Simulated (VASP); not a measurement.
SnO: single point with PBE+D3(BJ)

The system is SnO, a slab with vacuum.

```
Sn O
1.0
     3.82016    0.00000    0.00000
     0.00000    3.82016    0.00000
     0.00000    0.00000   22.22608
Sn O
4 4
Direct
  0.75000 0.25000 0.20246
  0.25000 0.75000 0.30865
  0.25000 0.12500 0.48167
  0.75000 0.62500 0.58786
  0.25000 0.25000 0.25557
  0.75000 0.75000 0.25559
  0.75000 0.12500 0.53473
  0.25000 0.62500 0.53475
```

This cell differs from its parent crystal: layers slid over each other, then relaxed in part.

| Property | Result |
| --- | --- |
| Program | VASP 6.6.1 |
| Task | single point |
| Functional | PBE |
| Dispersion | D3(BJ) |
| Potentials or basis | VASP PAW PBE potentials, release 64 (Sn_d, O) |
| Cutoff | 520 eV |
| k mesh | 7 × 7 × 1 |
| Occupations | gaussian, width 0.05 eV |
| Spin | no spin polarisation |

- Largest force: 0.109 eV/Å
- Band gap on the k mesh: 2.17 eV (least direct gap 2.38 eV)
- Dispersion energy per atom: -0.159 eV

Forces in eV/Å, atoms in the order of the input:
```
Sn   0.000 -0.007 -0.098
Sn   0.000 -0.048  0.098
Sn   0.000  0.048 -0.098
Sn   0.000  0.007  0.098
O    0.000 -0.036  0.001
O    0.000  0.015  0.001
O    0.000 -0.015 -0.001
O    0.000  0.036 -0.001
```

Levels at points of the mesh, in eV from the valence-band top:
```
           k point  band 38  band 39  band 40  band 41  band 42  band 43
(0.00, 0.00, 0.00)    -2.07    -0.80    -0.05     2.43     2.74     2.75
```

Run time: 7.9 min on 1 thread of Oxide Virtual Turin-like Processor (shared host), peak memory 0.42 GiB.

Caveat: the cell differs from its parent crystal (layers slid over each other, then relaxed in part); spin-orbit coupling is left out, which moves the levels of the heavy elements.
